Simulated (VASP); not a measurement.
# MgRe (P6/mmm) in VASP: notebook

The runs below take MgRe through relaxation of cell and atoms, single point, with PBE.

Program: VASP 6.6.1. These are calculated values, not measurements. Logs are shortened: lines on timing, memory, paths and dates and some standing lists are left out, and cuts for length are marked.

## (1) The cell of the first run

Symmetry: P6/mmm, No. 191, hexagonal system. Conventional cell: a = 3.104 Å, b = 3.104 Å, c = 4.564 Å, α = 90.00°, β = 90.00°, γ = 120.00°. Mg (site symmetry 6/mmm) has 2 Re at 2.28 Å and 6 Mg at 3.10 Å within 3.2 Å. Re (site symmetry 6/mmm) has 2 Mg at 2.28 Å and 6 Re at 3.10 Å within 3.2 Å.

The cell was generated, and may not be a known phase.

## (2) Relaxation of cell and atoms, PBE

INCAR

```
SYSTEM = MgRe
ALGO     = Normal         ! electronic algorithm
EDIFF    = 1E-7           ! SCF threshold, eV
EDIFFG   = -0.08          ! ionic threshold
ENCUT    = 600            ! plane-wave cutoff, eV
GGA      = PE             ! functional
GGA_COMPAT= .FALSE.      
IBRION   = 2              ! ionic algorithm
ISIF     = 3              ! what is computed and relaxed
ISMEAR   = 0              ! smearing method
LASPH    = .TRUE.         ! aspherical terms in the spheres
LCHARG   = .FALSE.        ! write CHGCAR
LREAL    = .FALSE.        ! projectors in reciprocal space
LWAVE    = .FALSE.        ! write WAVECAR
NELM     = 120            ! most SCF steps
NELMIN   = 4            
NSW      = 36             ! ionic steps
PREC     = Accurate       ! precision mode
SIGMA    = 0.2            ! smearing width, eV
```

KPOINTS

```
k-points
0
G
  7 7 4
  0 0 0
```

POSCAR

```
MgRe
1.0
    3.1038185200      0.0000000000      0.0000000000
   -1.5519092600      2.6879856900      0.0000000000
    0.0000000000      0.0000000000      4.5642120600
Mg Re
1 1
Direct
    0.0000000000      0.0000000000      0.0000000000
    0.0000000000      0.0000000000      0.5000000000
```

Potentials or basis: VASP PAW PBE potentials, release 64 (Mg, Re).

The run is started by

```console
> cat potpaw_PBE.64/Mg/POTCAR potpaw_PBE.64/Re/POTCAR > POTCAR
> mpirun -np 1 vasp_std > vasp.out
```

OUTCAR:

```text
SYSTEM = MgRe
   EDIFF = 1E-7
   EDIFFG = -0.08
   ENCUT = 600
   GGA = PE
   IBRION = 2
   ISIF = 3
   ISMEAR = 0
   LASPH = .TRUE.
   LREAL = .FALSE.
   NELM = 120
   NELMIN = 4
   NSW = 36
   PREC = Accurate

 ion  position               nearest neighbor table
   1  0.000  0.000  0.000-   2 2.28   2 2.28
   2  0.000  0.000  0.500-   1 2.28   1 2.28

  LATTYP: Found a hexagonal cell.
 ALAT       =     3.1038185200
 C/A-ratio  =     1.4705151189

  Lattice vectors:

 A1 = (   3.1038185200,   0.0000000000,   0.0000000000)
 A2 = (  -1.5519092600,   2.6879856900,   0.0000000000)
 A3 = (   0.0000000000,   0.0000000000,   4.5642120600)

Analysis of symmetry for initial positions (statically):
=====================================================================
 Subroutine PRICEL returns:
 Original cell was already a primitive cell.

 Routine SETGRP: Setting up the symmetry group for a
 hexagonal supercell.

 Subroutine GETGRP returns: Found 24 space group operations
 (whereof 24 operations were pure point group operations)
 out of a pool of 24 trial point group operations.

The static configuration has the point symmetry D_6h.

Analysis of symmetry for dynamics (positions and initial velocities):
=====================================================================
 Subroutine PRICEL returns:
 Original cell was already a primitive cell.

 Routine SETGRP: Setting up the symmetry group for a
 hexagonal supercell.

 Subroutine GETGRP returns: Found 24 space group operations
 (whereof 24 operations were pure point group operations)
 out of a pool of 24 trial point group operations.

The dynamic configuration has the point symmetry D_6h.

 Subroutine INISYM returns: Found 24 space group operations
 (whereof 24 operations are pure point group operations),
 and found     1 'primitive' translations

----------------------------------------------------------------------------------------

                                     Primitive cell

  volume of cell :      38.0793

  direct lattice vectors                    reciprocal lattice vectors
     3.103818520  0.000000000  0.000000000     0.322183785  0.186012895  0.000000000
    -1.551909260  2.687985690  0.000000000     0.000000000  0.372025790  0.000000000
     0.000000000  0.000000000  4.564212060     0.000000000  0.000000000  0.219095867
[... 71 lines left out ...]
   NGX,Y,Z   is equivalent  to a cutoff of  15.00, 15.00, 13.11 a.u.
   NGXF,Y,Z  is equivalent  to a cutoff of  29.99, 29.99, 26.23 a.u.
 SYSTEM =  MgRe
   PREC   = accura    normal or accurate (medium, high low for compatibility)
   ISTART =      0    job   : 0-new  1-cont  2-samecut
   ICHARG =      2    charge: 1-file 2-atom 10-const
   ISPIN  =      1    spin polarized calculation?
   LNONCOLLINEAR =      F non collinear calculations
   LSORBIT =      F    spin-orbit coupling
   LASPH  =      T    aspherical Exc in radial PAW
   ENCUT  =  600.0 eV  44.10 Ry    6.64 a.u.   6.20  6.20  9.12*2*pi/ulx,y,z
   NELM   =    120;   NELMIN=  4; NELMDL= -5     # of ELM steps
   EDIFF  = 0.1E-06   stopping-criterion for ELM
   LREAL  =      F    real-space projection
   EDIFFG = -.8E-01   stopping-criterion for IOM
   NSW    =     36    number of steps for IOM
   IBRION =      2    ionic relax: 0-MD 1-quasi-New 2-CG
   NFREE  =      1    steps in history (QN), initial steepest desc. (CG)
   ISIF   =      3    stress and relaxation
   ISYM   =      2    0-nonsym 1-usesym 2-fastsym
   POTIM  = 0.5000    time-step for ionic-motion
   TEBEG  =    0.0;   TEEND  =   0.0 temperature during run
   PSTRESS=    0.0 pullay stress
   NELECT =       9.0000    total number of electrons
   NUPDOWN=      -1.0000    fix difference up-down
   EMIN   =  10.00;   EMAX   =-10.00  energy-range for DOS
   EFERMI =   0.00;   METHOD = LEGACY
   ISMEAR =     0;   SIGMA  =   0.20  broadening in eV -4-tet -1-fermi 0-gaus
   EFERMI_NEDOS =   21; number of points for ismear=-14 and -15
   IALGO  =     38    algorithm
   IMIX   =      4    mixing-type and parameters
     AMIX     =   0.40;   BMIX     =  1.00
     AMIX_MAG =   1.60;   BMIX_MAG =  1.00
  volume/ion in A,a.u.               =      19.04       128.49
  Fermi-wavevector in a.u.,A,eV,Ry     =   1.012184  1.912750 13.939382  1.024516
  Thomas-Fermi vector in A             =   2.145278
   LORBIT       =      0    0 simple, 1 ext, 2 COOP (PROOUT), +10 PAW based schemes
   GGA     = PE    functional components
   LHFCALC =     F    Hartree Fock is set to
   AEXX    =    0.0000 exact exchange contribution
   IVDW    =     0    specifies the selected vdW correction
   LEPSILON=     F    determine dielectric tensor
   LRPA    =     F    only Hartree local field effects (RPA)
 conjugate gradient relaxation of ions
 non-spin polarized calculation
 Gauss-broadening in eV      SIGMA  =   0.20
  energy-cutoff  :      600.00
  volume of cell :       38.08
 maximum number of plane-waves:      1290
 NGX is ok and might be reduce to    28

--------------------------------------- Ionic step        1  -------------------------------------------

 number of electron       8.9999999 magnetization

 Free energy of the ion-electron system (eV)
  ---------------------------------------------------
  ext. energy  EPLUGINS =         0.00000000
  ---------------------------------------------------
  free energy    TOTEN  =       -10.21158755 eV

  energy without entropy =      -10.17712644  energy(sigma->0) =      -10.19435699

------------------------ aborting loop because EDIFF is reached ----------------------------------------

  FORCE on cell =-STRESS in cart. coord.  units (eV):
  Direction    XX          YY          ZZ          XY          YZ          ZX
  --------------------------------------------------------------------------------------
  -------------------------------------------------------------------------------------
  Total       -7.7706934     -7.7706934     15.2346888      0.0000000      0.0000000      0.0000000
  in kB     -326.9499446   -326.9499453    640.9956521      0.0000000      0.0000000      0.0000000
  external PRESSURE =      -4.3014126 kB  Pullay stress =       0.0000000 kB
[... 167 lines left out ...]
--------------------------------------- Ionic step        6  -------------------------------------------

 number of electron       9.0000002 magnetization

 Free energy of the ion-electron system (eV)
  ---------------------------------------------------
  ext. energy  EPLUGINS =         0.00000000
  ---------------------------------------------------
  free energy    TOTEN  =       -12.16386728 eV

  energy without entropy =      -12.12894396  energy(sigma->0) =      -12.14640562

 E-fermi :   5.1238     XC(G=0): -11.0551

 val. band max:        5.0167996203   @ k =   0.1429   0.1429   0.5000
 cond. band min:       5.1909213941   @ k =   0.2857   0.1429   0.2500
 fundamental gap:      0.1741217738
 Fermi energy:         5.1237711592

 k-point     1 :       0.0000    0.0000    0.0000
  band No.  band energies     occupation
      1      -3.3338      2.00000
      2      -0.0791      2.00000
      3       3.1356      2.00000
      4       4.2300      2.00000
      5       4.2300      2.00000
      6       5.8863      0.00000
      7       6.9997      0.00000
      8       6.9997      0.00000
[... 280 lines left out ...]
  FREE ENERGIE OF THE ION-ELECTRON SYSTEM (eV)
  ---------------------------------------------------
  free  energy   TOTEN  =       -12.1638672776 eV

  energy  without entropy=      -12.1289439621  energy(sigma->0) =      -12.14640562

 reached required accuracy - stopping structural energy minimisation
```

CONTCAR:

```text
MgRe
   1.00000000000000
     2.7637637805973969    0.0000000000000000    0.0000000000000000
    -1.3818818902986985    2.3934896460537827   -0.0000000000000000
    -0.0000000000000000    0.0000000000000000    5.2675275332367431
  Mg              Re
     1     1
Direct
     1.0000000000000000    1.0000000000000000    0.0000000000000000
     0.0000000000000000    0.0000000000000000    0.5000000000000000

  0.00000000E+00  0.00000000E+00  0.00000000E+00
  0.00000000E+00  0.00000000E+00  0.00000000E+00
```

It took 51 s on 1 thread of Intel Xeon 8481C, shared host; peak memory 0.18 GiB.

Results:

```yaml
Free_energy: -12.1639 eV
Relaxed_volume: 17.42 Å³/atom
Relaxed_cell: a = 2.764 Å, b = 2.764 Å, c = 5.268 Å, α = 90.00°, β = 90.00°, γ = 120.00°
Space_group_after_relaxing_to_0.1_Å: P6/mmm (No. 191)
Energy_gained_by_relaxing: 976.1 meV/atom
Ionic_steps: 6
Pressure_after_relaxing: 0.0 GPa
Band_gap_on_the_k_mesh: zero (an odd number of electrons rules out a gap without spin polarisation)
```

The path:
```csv
step,energy change (eV),largest force (eV/Å),pressure (GPa),volume (Å³)
1,0.0000,0.0000,-0.43,38.08
2,-0.7880,0.0000,29.96,34.38
3,-1.9039,0.0000,-6.86,36.96
4,-1.8929,0.0000,8.65,33.27
5,-1.9449,0.0000,-0.40,35.16
6,-1.9523,0.0000,0.00,34.84
```

Final structure:
```
Mg Re
1.0
     2.76376    0.00000    0.00000
    -1.38188    2.39349    0.00000
     0.00000    0.00000    5.26753
Mg Re
1 1
Cartesian
  1.3819 2.3935 0.0000
  0.0000 0.0000 2.6338
```

Caveat: a cell axis changed by over 15 % at a fixed basis, so the end point is rough; spin-orbit coupling is left out, which moves the levels of the heavy elements.

## (3) Single point, PBE

INCAR

```
SYSTEM = MgRe
ALGO = Normal ; EDIFF = 1E-6
ENCUT = 600 ; GGA = PE
GGA_COMPAT = .FALSE. ; ISIF = 2
ISMEAR = 0 ; LASPH = .TRUE.
LCHARG = .FALSE. ; LREAL = .FALSE.
LWAVE = .FALSE. ; NBANDS = 17
NELM = 120 ; PREC = Accurate
SIGMA = 0.2
```

KPOINTS

```
k-points
0
G
  5 5 4
  0 0 0
```

POSCAR

```
MgRe
1.0
    4.7242003925      0.0000000000      0.0000000000
   -2.3621001963      4.0912775525      0.0000000000
    0.0000000000      0.0000000000      4.7393317067
Mg Re
2 2
Direct
    0.3333333333      0.6666666667      0.5000000000
    0.6666666667      0.3333333333      0.5000000000
    0.0000000000      0.0000000000      0.7508650437
    0.0000000000      0.0000000000      0.2491349563
```

Potentials or basis: VASP PAW PBE potentials, release 64 (Mg, Re).

The run is started by

```console
> cat potpaw_PBE.64/Mg/POTCAR potpaw_PBE.64/Re/POTCAR > POTCAR
> mpirun -np 1 vasp_std > vasp.out
```

Wall time 33 s (1 thread of Intel Xeon 8481C, shared host); peak memory 0.25 GiB.

It converged, with:

* Free energy: -22.6652 eV
* Pressure: -0.5 GPa
* Band gap on the k mesh: zero (bands 9 and 10 overlap by 1.38 eV)

Stress tensor (GPa, compression positive):
```
 0.20  0.00  0.00
 0.00  0.20  0.00
 0.00  0.00 -2.05
```

Levels at points of the mesh, in eV from the Fermi level:
| k point | band 5 | band 6 | band 7 | band 8 | band 9 | band 10 | band 11 | band 12 |
| --- | --- | --- | --- | --- | --- | --- | --- | --- |
| (0.00, 0.00, 0.00) | -2.09 | -2.09 | -1.05 | 0.37 | 0.37 | 1.80 | 2.89 | 2.89 |
| (0.00, 0.00, 0.50) | -1.42 | -1.42 | -0.66 | -0.66 | -0.66 | -0.66 | -0.44 | -0.39 |

Caveat: spin-orbit coupling is left out, which moves the levels of the heavy elements.

## (4) Relaxation of cell and atoms, PBE

This run uses another cell than the first one, of 19.25 Å³/atom.

INCAR

```
SYSTEM = MgRe
PREC = Accurate
ENCUT = 600
EDIFF = 1E-7
ISMEAR = 0
SIGMA = 0.2
LREAL = .FALSE.
LASPH = .TRUE.
NELM = 120
ALGO = Normal
ISIF = 3
LWAVE = .FALSE.
LCHARG = .FALSE.
GGA = PE
IBRION = 2
NSW = 36
EDIFFG = -0.08
GGA_COMPAT = .FALSE.
NELMIN = 4
```

KPOINTS

```
regular mesh
0
G
  7 7 4
  0 0 0
```

POSCAR

```
MgRe
1.0
    3.1410491600      0.0000000000      0.0000000000
   -1.5705245800      2.7202283600      0.0000000000
    0.0000000000      0.0000000000      4.5059749500
Mg Re
1 1
Direct
    0.0000000000      0.0000000000      0.5000000000
    0.0000000000      0.0000000000      0.0000000000
```

The run is started by

```console
> cat potpaw_PBE.64/Mg/POTCAR potpaw_PBE.64/Re/POTCAR > POTCAR
> mpirun -np 1 vasp_std > vasp.out
```

Wall time 56 s (1 thread of Intel Xeon 8481C, shared host); peak memory 0.18 GiB.

The run converged. Its results:

| Property | Result |
| --- | --- |
| Free energy | -12.1638 eV |
| Relaxed volume | 17.41 Å³/atom |
| Relaxed cell | a = 2.763 Å, b = 2.763 Å, c = 5.269 Å, α = 90.00°, β = 90.00°, γ = 120.00° |
| Space group after relaxing (to 0.1 Å) | P6/mmm (No. 191) |
| Energy gained by relaxing | 1175.3 meV/atom |
| Ionic steps | 8 |
| Pressure after relaxing | 0.1 GPa |
| Band gap on the k mesh | zero (an odd number of electrons rules out a gap without spin polarisation) |

The path:
```csv
step,energy change (eV),largest force (eV/Å),pressure (GPa),volume (Å³)
1,0.0000,0.0000,1.31,38.50
2,-1.1615,0.0000,28.03,35.19
3,-2.2640,0.0000,-8.85,37.74
4,-2.2615,0.0000,-9.17,37.78
5,-2.2342,0.0000,12.51,32.71
6,-2.3394,0.0000,-0.74,35.30
7,-2.3394,0.0000,-0.54,35.25
8,-2.3506,0.0000,0.09,34.83
```

Final structure:
```yaml
crystal:
  lattice:
    - [2.76271, 0.00000, 0.00000]
    - [-1.38136, 2.39258, 0.00000]
    - [0.00000, 0.00000, 5.26923]
  atoms:
    - { symbol: Mg, position: [0.00000, 0.00000, 0.50000] }
    - { symbol: Re, position: [0.00000, 0.00000, 0.00000] }
```

Levels at points of the mesh, in eV from the Fermi level:
```
           k point  band 3  band 4  band 5  band 6  band 7  band 8
(0.00, 0.00, 0.00)   -1.99   -0.90   -0.90    0.76    1.88    1.88
(0.00, 0.00, 0.50)   -3.49   -0.89   -0.89    1.89    1.89    4.79
```

Caveat: a cell axis changed by over 15 % at a fixed basis, so the end point is rough; spin-orbit coupling is left out, which moves the levels of the heavy elements.

## (5) The runs side by side

```tsv
task	cell	k mesh	gap on the mesh (eV)	pressure (GPa)	relaxed volume (Å³/atom)
relaxation of cell and atoms	relaxed from a = 3.104, b = 3.104, c = 4.564 Å, angles 90.0, 90.0, 120.0°, 2 atoms, atomic positions A	7 × 7 × 4	none	0.0	17.42
single point	a = 4.724, b = 4.724, c = 4.739 Å, angles 90.0, 90.0, 120.0°, 4 atoms, atomic positions B	5 × 5 × 4	none	-0.5	-
relaxation of cell and atoms	relaxed from a = 3.141, b = 3.141, c = 4.506 Å, angles 90.0, 90.0, 120.0°, 2 atoms, atomic positions A	7 × 7 × 4	none	0.1	17.41
```

Alike in all rows: level PBE; potentials or basis VASP PAW PBE potentials, release 64 (Mg, Re); no spin polarisation; cutoff (eV) 600; smearing gaussian 0.2 eV.

Caveats: spin-orbit coupling is left out, which moves the levels of the heavy elements; a cell axis changed by over 15 % at a fixed basis, so the end point is rough (at least some runs).

Absolute energies hang on the potentials; compare differences alone.

The gap in the log of VASP goes by the Fermi energy; the results here count the filled bands.